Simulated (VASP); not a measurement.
# Co3SbS4 (I-42m) in VASP: further runs

Co3SbS4 is run at these levels: r2SCAN; tasks: single point.

Program: VASP 6.6.1. These are calculated values, not measurements. Logs are shortened: lines on timing, memory, paths and dates and some standing lists are left out, and cuts for length are marked.

## Step 1: The cell of the first run

It takes space group I-42m (No. 121, tetragonal). Conventional cell: a = 5.282 Å, b = 5.282 Å, c = 9.958 Å, α = 90.00°, β = 90.00°, γ = 90.00°. Within 2.8 Å of Co (site symmetry -42m) lie 4 S at 2.14 Å. Co (site symmetry -4) has 4 S at 2.16 Å within 2.9 Å. Within 3.4 Å of Sb (site symmetry -42m) lie 4 S at 2.61 Å. Within 2.8 Å of S (site symmetry m) lie 3 Co at 2.14 to 2.16 Å and 1 Sb at 2.61 Å.

## Step 2: Single point, r2SCAN

File POSCAR:

```
Co3SbS4
1.0
    0.0000000000      5.2820335898      0.0000000000
    5.2820335898      0.0000000000      0.0000000000
    2.6410167949      2.6410167949     -4.9788949678
Co Sb S
3 1 4
Direct
    0.5000000000      0.5000000000      0.0000000000
    0.7500000000      0.2500000000      0.5000000000
    0.2500000000      0.7500000000      0.5000000000
    0.0000000000      0.0000000000      0.0000000000
    0.4353557073      0.4353557073      0.7084902528
    0.5646442927      0.1438459602      0.2915097472
    0.8561540398      0.8561540398      0.7084902528
    0.1438459602      0.5646442927      0.2915097472
```

File INCAR.step1:

```
ALGO = Normal ; EDIFF = 1E-4
ENCUT = 520 ; GGA = PE
ISMEAR = 1 ; LASPH = True
LCHARG = False ; LREAL = False
LWAVE = True ; NBANDS = 38
NELM = 100 ; PREC = Accurate
SIGMA = 0.1363
```

File INCAR.step2:

```
ALGO = Normal ; EDIFF = 1E-7
ENCUT = 520 ; ISIF = 2
ISMEAR = 1 ; ISTART = 1
LASPH = True ; LCHARG = False
LMIXTAU = True ; LREAL = False
LWAVE = False ; METAGGA = R2SCAN
NBANDS = 38 ; NELM = 100
PREC = Accurate ; SIGMA = 0.1363
```

File KPOINTS:

```
k-points
0
Gamma
  4 4 4
```

Potentials or basis: VASP PAW PBE potentials, release 64 (Co, Sb, S).

Started as:

```
$ cat potpaw_PBE.64/Co/POTCAR potpaw_PBE.64/Sb/POTCAR potpaw_PBE.64/S/POTCAR > POTCAR
$ cp INCAR.step1 INCAR
$ mpirun -np 1 vasp_std > vasp.out
$ cp INCAR.step2 INCAR
$ mpirun -np 1 vasp_std > vasp.out
```

OUTCAR:

```text
EDIFF = 1E-7
   ENCUT = 520
   ISIF = 2
   ISMEAR = 1
   ISTART = 1
   LASPH = True
   LREAL = False
   METAGGA = R2SCAN
   NELM = 100
   PREC = Accurate

 ion  position               nearest neighbor table
   1  0.500  0.500  0.000-   7 2.14   6 2.14   8 2.14   5 2.14
   2  0.750  0.250  0.500-   6 2.16   5 2.16   7 2.16   8 2.16
   3  0.250  0.750  0.500-   8 2.16   5 2.16   7 2.16   6 2.16
   4  0.000  0.000  0.000-   5 2.61   6 2.61   8 2.61   7 2.61
   5  0.435  0.435  0.708-   1 2.14   2 2.16   3 2.16   4 2.61
   6  0.565  0.144  0.292-   1 2.14   2 2.16   3 2.16   4 2.61
   7  0.856  0.856  0.708-   1 2.14   2 2.16   3 2.16   4 2.61
   8  0.144  0.565  0.292-   1 2.14   3 2.16   2 2.16   4 2.61

  LATTYP: Found a body centered tetragonal cell.
 ALAT       =     5.2820335898
 C/A-ratio  =     1.8852189723

  Lattice vectors:

 A1 = (  -2.6410167949,   2.6410167949,   4.9788949678)
 A2 = (   2.6410167949,  -2.6410167949,   4.9788949678)
 A3 = (   2.6410167949,   2.6410167949,  -4.9788949678)

Analysis of symmetry for initial positions (statically):
=====================================================================
 Subroutine PRICEL returns:
 Original cell was already a primitive cell.

 Routine SETGRP: Setting up the symmetry group for a
 body centered tetragonal supercell.

 Subroutine GETGRP returns: Found  8 space group operations
 (whereof  8 operations were pure point group operations)
 out of a pool of 16 trial point group operations.

The static configuration has the point symmetry D_2d.

Analysis of symmetry for dynamics (positions and initial velocities):
=====================================================================
 Subroutine PRICEL returns:
 Original cell was already a primitive cell.

 Routine SETGRP: Setting up the symmetry group for a
 body centered tetragonal supercell.

 Subroutine GETGRP returns: Found  8 space group operations
 (whereof  8 operations were pure point group operations)
 out of a pool of 16 trial point group operations.

The dynamic configuration has the point symmetry D_2d.

 Subroutine INISYM returns: Found  8 space group operations
 (whereof  8 operations are pure point group operations),
 and found     1 'primitive' translations

----------------------------------------------------------------------------------------

                                     Primitive cell

  volume of cell :     138.9106

  direct lattice vectors                    reciprocal lattice vectors
     0.000000000  5.282033590  0.000000000     0.000000000  0.189321022  0.100423890
     5.282033590  0.000000000  0.000000000     0.189321022  0.000000000  0.100423890
     2.641016795  2.641016795 -4.978894968     0.000000000  0.000000000 -0.200847780

  length of vectors
     5.282033590  5.282033590  6.224093068     0.214306806  0.214306806  0.200847780

  position of ions in fractional coordinates (direct lattice)
     0.500000000  0.500000000  0.000000000
     0.750000000  0.250000000  0.500000000
     0.250000000  0.750000000  0.500000000
     0.000000000  0.000000000  0.000000000
     0.435355707  0.435355707  0.708490253
     0.564644293  0.143845960  0.291509747
     0.856154040  0.856154040  0.708490253
     0.143845960  0.564644293  0.291509747

  ion indices of the primitive-cell ions
   primitive index   ion index
                 1           1
                 2           2
                 3           3
                 4           4
                 5           5
                 6           6
                 7           7
                 8           8

----------------------------------------------------------------------------------------

 KPOINTS: k-points

Automatic generation of k-mesh.
 Grid dimensions read from file:
 generate k-points for:    4    4    4

 Generating k-lattice:

  Cartesian coordinates                     Fractional coordinates (reciprocal lattice)
     0.000000000  0.047330256  0.025105972     0.250000000  0.000000000  0.000000000
     0.047330256  0.000000000  0.025105972     0.000000000  0.250000000  0.000000000
     0.000000000  0.000000000 -0.050211945     0.000000000  0.000000000  0.250000000

  Length of vectors
     0.053576702  0.053576702  0.050211945

  Shift w.r.t. Gamma in fractional coordinates (k-lattice)
     0.000000000  0.000000000  0.000000000

 Subroutine IBZKPT returns following result:
 ===========================================

 Found     13 irreducible k-points:

 Following reciprocal coordinates:
            Coordinates               Weight
  0.000000  0.000000  0.000000      1.000000
  0.250000  0.000000  0.000000      8.000000
  0.500000  0.000000  0.000000      4.000000
  0.250000  0.250000  0.000000      8.000000
  0.500000  0.250000  0.000000     16.000000
 -0.250000  0.250000  0.000000      4.000000
  0.500000  0.500000  0.000000      2.000000
  0.000000  0.000000  0.250000      2.000000
  0.500000  0.000000  0.250000      4.000000
 -0.250000  0.000000  0.250000      8.000000
  0.500000  0.500000  0.250000      2.000000
 -0.250000 -0.250000  0.250000      4.000000
  0.000000  0.000000  0.500000      1.000000
   k-points           NKPTS =     13   k-points in BZ     NKDIM =     13   number of bands    NBANDS=     38
   number of dos      NEDOS =    301   number of ions     NIONS =      8
   total plane-waves  NPLWV =  76800
   dimension x,y,z NGX =    40 NGY =   40 NGZ =   48
   dimension x,y,z NGXF=    80 NGYF=   80 NGZF=   96
   ions per type =               3   1   4
   NGX,Y,Z   is equivalent  to a cutoff of  12.59, 12.59, 12.82 a.u.
   NGXF,Y,Z  is equivalent  to a cutoff of  25.18, 25.18, 25.64 a.u.
 SYSTEM =  unknown system
   PREC   = accura    normal or accurate (medium, high low for compatibility)
   ISTART =      1    job   : 0-new  1-cont  2-samecut
   ICHARG =      0    charge: 1-file 2-atom 10-const
   ISPIN  =      1    spin polarized calculation?
   LNONCOLLINEAR =      F non collinear calculations
   LSORBIT =      F    spin-orbit coupling
   LASPH  =      T    aspherical Exc in radial PAW
   ENCUT  =  520.0 eV  38.22 Ry    6.18 a.u.   9.82  9.82 11.57*2*pi/ulx,y,z
   NELM   =    100;   NELMIN=  2; NELMDL=  0     # of ELM steps
   EDIFF  = 0.1E-06   stopping-criterion for ELM
   LREAL  =      F    real-space projection
   EDIFFG = 0.1E-05   stopping-criterion for IOM
   NSW    =      0    number of steps for IOM
   IBRION =     -1    ionic relax: 0-MD 1-quasi-New 2-CG
   NFREE  =      0    steps in history (QN), initial steepest desc. (CG)
   ISIF   =      2    stress and relaxation
   ISYM   =      2    0-nonsym 1-usesym 2-fastsym
   POTIM  = 0.5000    time-step for ionic-motion
   TEBEG  =    0.0;   TEEND  =   0.0 temperature during run
   PSTRESS=    0.0 pullay stress
   NELECT =      56.0000    total number of electrons
   NUPDOWN=      -1.0000    fix difference up-down
   EMIN   =  10.00;   EMAX   =-10.00  energy-range for DOS
   EFERMI =   0.00;   METHOD = LEGACY
   ISMEAR =     1;   SIGMA  =   0.14  broadening in eV -4-tet -1-fermi 0-gaus
   EFERMI_NEDOS =   21; number of points for ismear=-14 and -15
   IALGO  =     38    algorithm
   IMIX   =      4    mixing-type and parameters
     AMIX     =   0.40;   BMIX     =  1.00
     AMIX_MAG =   1.60;   BMIX_MAG =  1.00
  volume/ion in A,a.u.               =      17.36       117.18
  Fermi-wavevector in a.u.,A,eV,Ry     =   1.209370  2.285377 19.899542  1.462575
  Thomas-Fermi vector in A             =   2.344949
   LORBIT       =      0    0 simple, 1 ext, 2 COOP (PROOUT), +10 PAW based schemes
   METAGGA = R2SCAN    functional components
   LHFCALC =     F    Hartree Fock is set to
   AEXX    =    0.0000 exact exchange contribution
   IVDW    =     0    specifies the selected vdW correction
   LEPSILON=     F    determine dielectric tensor
   LRPA    =     F    only Hartree local field effects (RPA)
 non-spin polarized calculation
 Methfessel and Paxton  Order N= 1 SIGMA  =   0.14
  energy-cutoff  :      520.00
  volume of cell :      138.91
 maximum number of plane-waves:      3766
   NGX = 19   NGY = 19   NGZ = 23

 number of electron      55.9999989 magnetization

 Free energy of the ion-electron system (eV)
  ---------------------------------------------------
  ext. energy  EPLUGINS =         0.00000000
  ---------------------------------------------------
  free energy    TOTEN  =       -98.32198035 eV

  energy without entropy =      -98.31257091  energy(sigma->0) =      -98.31884387

 E-fermi :   7.2691     XC(G=0): -11.1862

 val. band max:        7.2533208736   @ k =   0.5000   0.5000   0.2500
 cond. band min:       7.2691094348   @ k =   0.5000   0.5000   0.0000
 fundamental gap:      0.0157885613
 Fermi energy:         7.2691010062

 k-point     1 :       0.0000    0.0000    0.0000
  band No.  band energies     occupation
      1      -9.0378      2.00000
      2      -7.1075      2.00000
      3      -7.1075      2.00000
      4      -7.0984      2.00000
      5      -2.7289      2.00000
      6       0.2377      2.00000
[... 30 lines left out ...]
     37      12.3476      0.00000
     38      13.9466      0.00000

 k-point     2 :       0.2500    0.0000    0.0000
  band No.  band energies     occupation
      1      -8.7699      2.00000
      2      -7.3840      2.00000
      3      -7.2443      2.00000
      4      -7.1106      2.00000
      5      -2.6695      2.00000
      6       0.4105      2.00000
[... 30 lines left out ...]
     37      13.0067      0.00000
     38      13.2320      0.00000
[... 408 lines left out ...]
     37      12.5807      0.00000
     38      13.5509      0.00000

 k-point    13 :       0.0000    0.0000    0.5000
  band No.  band energies     occupation
      1      -8.2962      2.00000
      2      -8.0662      2.00000
      3      -7.1350      2.00000
      4      -7.1350      2.00000
      5      -3.1306      2.00000
      6       0.5130      2.00000
[... 30 lines left out ...]
     37      12.7689      0.00000
     38      12.8041      0.00000

------------------------ aborting loop because EDIFF is reached ----------------------------------------

  FORCE on cell =-STRESS in cart. coord.  units (eV):
  Direction    XX          YY          ZZ          XY          YZ          ZX
  --------------------------------------------------------------------------------------
  -------------------------------------------------------------------------------------
  Total        0.0404840      0.0404840      0.0565463      0.0000000     -0.0000000      0.0000000
  in kB        0.4669379      0.4669379      0.6521983      0.0000000     -0.0000000      0.0000000
  external PRESSURE =       0.5286914 kB  Pullay stress =       0.0000000 kB

 VOLUME and BASIS-vectors are now :
 -----------------------------------------------------------------------------
  energy-cutoff  :      520.00
  volume of cell :      138.91
      direct lattice vectors                 reciprocal lattice vectors
     0.000000000  5.282033590  0.000000000     0.000000000  0.189321022  0.100423890
     5.282033590  0.000000000  0.000000000     0.189321022  0.000000000  0.100423890
     2.641016795  2.641016795 -4.978894968     0.000000000  0.000000000 -0.200847780

 POSITION                                       TOTAL-FORCE (eV/Angst)
 -----------------------------------------------------------------------------------
      2.64102      2.64102      0.00000         0.000000      0.000000      0.000000
      2.64102      5.28203     -2.48945         0.000000     -0.000000      0.000000
      5.28203      2.64102     -2.48945        -0.000000      0.000000      0.000000
      0.00000      0.00000      0.00000         0.000000      0.000000      0.000000
      4.17070      4.17070     -3.52750        -0.007449     -0.007449      0.001976
      1.52968      3.75235     -1.45140        -0.007449      0.007449     -0.001976
      6.39337      6.39337     -3.52750         0.007449      0.007449      0.001976
      3.75235      1.52968     -1.45140         0.007449     -0.007449     -0.001976
 -----------------------------------------------------------------------------------
    total drift:                               -0.000072     -0.000072      0.000041

  FREE ENERGIE OF THE ION-ELECTRON SYSTEM (eV)
  ---------------------------------------------------
  free  energy   TOTEN  =       -98.3219803490 eV

  energy  without entropy=      -98.3125709127  energy(sigma->0) =      -98.31884387
```

Run time: 4.2 min. Hardware: 1 thread of Intel Xeon Platinum 8375C at 2.90GHz (Ice Lake), shared host; peak memory 0.32 GiB.

What came out:

| Quantity | Value |
| --- | --- |
| Free energy | -98.3220 eV |
| Pressure | 0.1 GPa |
| Largest force | 0.011 eV/Å |
| Band gap on the k mesh | zero (bands 28 and 29 overlap by 0.25 eV) |

Forces in eV/Å, atoms in the order of the input:
```
Co   0.000  0.000  0.000
Co   0.000  0.000  0.000
Co   0.000  0.000  0.000
Sb   0.000  0.000  0.000
S   -0.007 -0.007  0.002
S   -0.007  0.007 -0.002
S    0.007  0.007  0.002
S    0.007 -0.007 -0.002
```

Levels at points of the mesh, in eV from the Fermi level:
```csv
k point,band 25,band 26,band 27,band 28,band 29,band 30,band 31,band 32
"(0.00, 0.00, 0.00)",-0.87,-0.80,-0.80,-0.23,0.03,1.61,1.76,1.76
"(0.50, 0.00, 0.00)",-0.91,-0.53,-0.46,-0.19,-0.09,0.45,0.46,1.09
"(0.50, 0.50, 0.00)",-0.51,-0.51,-0.14,0.00,0.22,0.38,0.60,1.47
"(0.00, 0.00, 0.50)",-0.48,-0.21,-0.21,-0.08,0.08,0.30,0.30,0.80
```

Caveat: the PAW data sets were made with another functional, which shifts forces and pressure a little; spin-orbit coupling is left out, which moves the levels of the heavy elements; the run has no spin polarisation. Spin polarisation is off, so any magnetic state and its effect on volume and gap are missing.

## Step 3: Single point, r2SCAN

File POSCAR:

```
Co3SbS4
1.0
    0.0000000000      5.2820304103      0.0000000000
    5.2820304103      0.0000000000      0.0000000000
    2.6410152052      2.6410152052     -4.9788951002
Co Sb S
3 1 4
Direct
    0.5000000000      0.5000000000      0.0000000000
    0.7500000000      0.2500000000      0.5000000000
    0.2500000000      0.7500000000      0.5000000000
    0.0000000000      0.0000000000      0.0000000000
    0.4353552389      0.4353552389      0.7084908312
    0.5646447611      0.1438460701      0.2915091688
    0.8561539299      0.8561539299      0.7084908312
    0.1438460701      0.5646447611      0.2915091688
```

File INCAR.step1:

```
ALGO = Normal ; EDIFF = 1E-4
ENCUT = 520 ; GGA = PE
ISMEAR = 1 ; LASPH = T
LCHARG = F ; LREAL = F
LWAVE = T ; NBANDS = 38
NELM = 100 ; PREC = Accurate
SIGMA = 0.1363
```

File INCAR.step2:

```
ALGO = Normal ; EDIFF = 1E-6
ENCUT = 520 ; ISIF = 2
ISMEAR = 1 ; ISTART = 1
LASPH = T ; LCHARG = T
LELF = T ; LMIXTAU = T
LREAL = F ; LVHAR = T
LWAVE = F ; METAGGA = R2SCAN
NBANDS = 38 ; NELM = 100
PREC = Accurate ; SIGMA = 0.1363
```

KPOINTS is that of step 2.

Potentials or basis: VASP PAW PBE potentials, release 64 (Co, Sb, S).

Started as:

```
$ cat potpaw_PBE.64/Co/POTCAR potpaw_PBE.64/Sb/POTCAR potpaw_PBE.64/S/POTCAR > POTCAR
$ cp INCAR.step1 INCAR
$ mpirun -np 1 vasp_std > vasp.out
$ cp INCAR.step2 INCAR
$ mpirun -np 1 vasp_std > vasp.out
```

It took 4.1 min on 1 thread of Intel Xeon Platinum 8375C at 2.90GHz (Ice Lake), shared host; peak memory 0.32 GiB.

The run converged. Its results:

| Property | Result |
| --- | --- |
| Free energy | -98.3220 eV |
| Pressure | 0.1 GPa |
| Largest force | 0.011 eV/Å |
| Band gap on the k mesh | zero (bands 28 and 29 overlap by 0.25 eV) |

Forces in eV/Å, atoms in the order of the input:
```
Co   0.000  0.000  0.000
Co   0.000  0.000  0.000
Co   0.000  0.000  0.000
Sb   0.000  0.000  0.000
S   -0.007 -0.007  0.002
S   -0.007  0.007 -0.002
S    0.007  0.007  0.002
S    0.007 -0.007 -0.002
```

Levels at points of the mesh, in eV from the Fermi level:
```tsv
k point	band 26	band 27	band 28	band 29	band 30	band 31
(0.00, 0.00, 0.00)	-0.80	-0.80	-0.23	0.03	1.61	1.76
(0.50, 0.00, 0.00)	-0.53	-0.46	-0.19	-0.09	0.45	0.46
(0.50, 0.50, 0.00)	-0.51	-0.14	0.00	0.22	0.38	0.60
(0.00, 0.00, 0.50)	-0.21	-0.21	-0.08	0.08	0.30	0.30
```

Caveat: the PAW data sets were made with another functional, which shifts forces and pressure a little; spin-orbit coupling is left out, which moves the levels of the heavy elements; the run has no spin polarisation. Spin polarisation is off, so any magnetic state and its effect on volume and gap are missing.
